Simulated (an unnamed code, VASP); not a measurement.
## Two plane-wave programs on Cu

Contents of INCAR:

```
PREC = Accurate
ENCUT = 520
EDIFF = 1E-7
ISMEAR = 0
SIGMA = 0.15
LREAL = False
LASPH = True
NELM = 60
ALGO = Fast
ISIF = 2
LWAVE = False
LCHARG = False
GGA = PS
NBANDS = 18
```

The input KPOINTS:

```
regular mesh
0
Gamma
  24 24 12
```

Contents of POSCAR:

```
Cu
1.0
    2.7368244034      0.0000000000      0.0000000000
   -1.3684122017      2.3701594590      0.0000000000
    0.0000000000      0.0000000000      3.7835653200
Cu
2
Direct
    0.3333333333      0.6666666667      0.2500000000
    0.6666666667      0.3333333333      0.7500000000
```

Input for the unnamed code:

```yaml
crystal:
  lattice:
    - [2.7368244034, 0.0, 0.0]
    - [-1.3684122017, 2.370159459, 0.0]
    - [0.0, 0.0, 3.78356532]
  atoms:
    - { symbol: Cu, position: [0.3333333333, 0.6666666667, 0.25] }
    - { symbol: Cu, position: [0.6666666667, 0.3333333333, 0.75] }
basis:
  ecutwfc: 420
kpoints:
  mp_grid: { grid: [24, 24, 12] }
hamiltonian:
  xc: pbesol
scf:
  occupations: { method: gaussian, width: 0.15 }
output:
  forces: true
  stress: true
  eigenvalues: true
```

Change from the starting cell: strain +0.080 along x and y, -0.080 along z, atoms carried along.

Alike in both runs: task single point; functional PBEsol; k mesh 24 × 24 × 12; occupations gaussian, width 0.15 eV; no spin polarisation.

|  | VASP | unnamed code |
| --- | --- | --- |
| version | VASP 6.6.1 | unnamed code |
| potentials or method | VASP PAW PBE potentials, release 64 (Cu) | scalar-relativistic, plane waves, PAW |
| plane-wave cutoff (eV) | 520 | 420 |
| valence electrons in the cell | 22 | 38 |

VASP gave:

| Item | Value |
| --- | --- |
| gap on the k mesh at the Fermi level (eV) | none |
| pressure (GPa) | -6.7 |
| traceless stress, the component that is largest in VASP (GPa) | 12.34 |

Problem. Which values does the unnamed code return?

Solution. gap on the k mesh at the Fermi level (eV): none; pressure (GPa): -7.2; traceless stress, the component that is largest in VASP (GPa): 12.40.

VASP's potentials were made for PBE, not for PBEsol. A gap of «none» marks a metal or a gap that the smearing closes. VASP's potentials hold 22 valence electrons a cell and the unnamed code's 38, so a difference there can come from the potentials and not from the codes.

Cost of the runs:

- unnamed code: 17 s of wall time on 1 thread of an Arm Neoverse N1, started by `dft run input.yaml --threads 1 --pin off --max-ram 2560MiB --backend cpu --events-out ev --progress --plain --runs-dir out`.

Each time is that of a single run on a host shared with other jobs, which can slow it. A time includes anything else that the run computed. The unnamed code was a development build. These times show the scale of the cost.
